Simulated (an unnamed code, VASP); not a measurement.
## One calculation of B, two programs

The input INCAR:

```
PREC = Accurate
ENCUT = 910
EDIFF = 1E-7
ISMEAR = 0
SIGMA = 0.1
LREAL = F
LASPH = T
NELM = 120
ALGO = Normal
ISIF = 3
LWAVE = F
LCHARG = F
GGA = PE
IBRION = 2
NSW = 90
EDIFFG = -0.04
GGA_COMPAT = F
NELMIN = 4
```

The input KPOINTS:

```
regular mesh
0
Gamma
  6 6 4
```

POSCAR

```
B
1.0
    2.7708101000      0.0000000000      0.0000000000
   -1.3854050500      2.3995919300      0.0000000000
    0.0000000000      0.0000000000      4.8839635100
B
2
Direct
    0.0000000000      0.0000000000      0.1690153100
    0.0000000000      0.0000000000      0.8309846900
```

Input for the unnamed code:

```yaml
crystal:
  lattice:
    - [2.7708101, 0.0, 0.0]
    - [-1.38540505, 2.39959193, 0.0]
    - [0.0, 0.0, 4.88396351]
  atoms:
    - { symbol: B, position: [0.0, 0.0, 0.16901531] }
    - { symbol: B, position: [0.0, 0.0, 0.83098469] }
basis:
  ecutwfc: 420
kpoints:
  mp_grid: { grid: [6, 6, 4] }
hamiltonian:
  xc: pbe
scf:
  occupations: { method: gaussian, width: 0.1 }
  lower_state_search: "off"
output:
  forces: true
  stress: true
  eigenvalues: true
relax:
  adjacent_minimum: "off"
  f_tol: 0.04
  max_steps: 70
  cell: { stress_tol: 0.4 }
```

Alike in both runs: task relaxation of cell and atoms; functional PBE; k mesh 6 × 6 × 4; occupations gaussian, width 0.1 eV; no spin polarisation.

|  | VASP | unnamed code |
| --- | --- | --- |
| version | VASP 6.6.1 | unnamed code |
| potentials or method | VASP PAW PBE potentials, release 64 (B_h), cutoff 910 eV | scalar-relativistic, plane waves, PAW |
| valence electrons in the cell | 6 | 6 |

```tsv
	VASP	unnamed code	unnamed code less VASP
gap on the k mesh at the Fermi level, each at its own relaxed structure (eV)	none	none	-
relaxed volume (Å³/atom)	8.44	8.59	+0.149
relaxed cell length with the largest relative difference (Å)	5.552	5.642	+0.0901
```

A gap of «none» marks a metal or a gap that the smearing closes.

The k mesh is coarse, so the values compare programs but aren't converged. Noted on VASP's run: the volume moved by over 15 %.

Cost of the runs:

- unnamed code: 8.2 s of wall time on 1 thread of an Arm Neoverse V1, started by `dft run input.yaml --threads 1 --pin off --max-ram 2560MiB --backend cpu --events-out ev --progress --plain --runs-dir out`.

Each run was timed once on a host shared with other jobs, which can slow it. The unnamed code's time covers its whole relaxation, of 17 steps. The unnamed code was a development build.
